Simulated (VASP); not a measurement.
Write the native input for VASP 6.6.1 that does the following.

```
Task                   : single point
Functional             : PBEsol
Potentials or basis    : VASP PAW PBE potentials, release 64 (Mo_sv)
Cutoff                 : 520 eV
k mesh                 : 16 × 16 × 16
Occupations            : gaussian, width 0.1 eV
Spin                   : no spin polarisation
Dipole correction      : no
Further INCAR settings : ALGO = Fast; EDIFF = 1e-07; NBANDS = 13
```

The structure of Mo lies in POSCAR:

```
Mo
1.0
   -1.6405795900      1.6300538900      1.6231729100
    1.6423076900     -1.6335100900      1.6283572100
    1.6370291300      1.6299596300     -1.6266291100
Mo
1
Direct
    0.0000000000      0.0000000000      0.0000000000
```

This cell differs from its parent crystal: the cell strained at random.

The input as run:

INCAR

```
SYSTEM = Mo
PREC = Accurate
ENCUT = 520
EDIFF = 1E-7
ISMEAR = 0
SIGMA = 0.1
LREAL = .FALSE.
LASPH = .TRUE.
NELM = 80
ALGO = Fast
ISIF = 2
LWAVE = .FALSE.
LCHARG = .FALSE.
GGA = PS
NBANDS = 13
```

KPOINTS

```
Automatic mesh
0
G
  16 16 16
  0 0 0
```

Potentials or basis: VASP PAW PBE potentials, release 64 (Mo_sv).

Command:

```console
$ cat potpaw_PBE.64/Mo_sv/POTCAR > POTCAR
$ mpirun -np 1 vasp_std > vasp.out
```

Results of the run:

* Pressure: -26.7 GPa
* Band gap on the k mesh: zero (bands 7 and 8 overlap by 4.53 eV)

Caveat: the cell differs from its parent crystal (the cell strained at random); the cell stands under tension; the PAW data sets were made with another functional, which shifts forces and pressure a little.

Wall time 5.8 min on 1 thread of Oxide Virtual Turin-like Processor, on a shared host, peak memory 0.47 GiB.
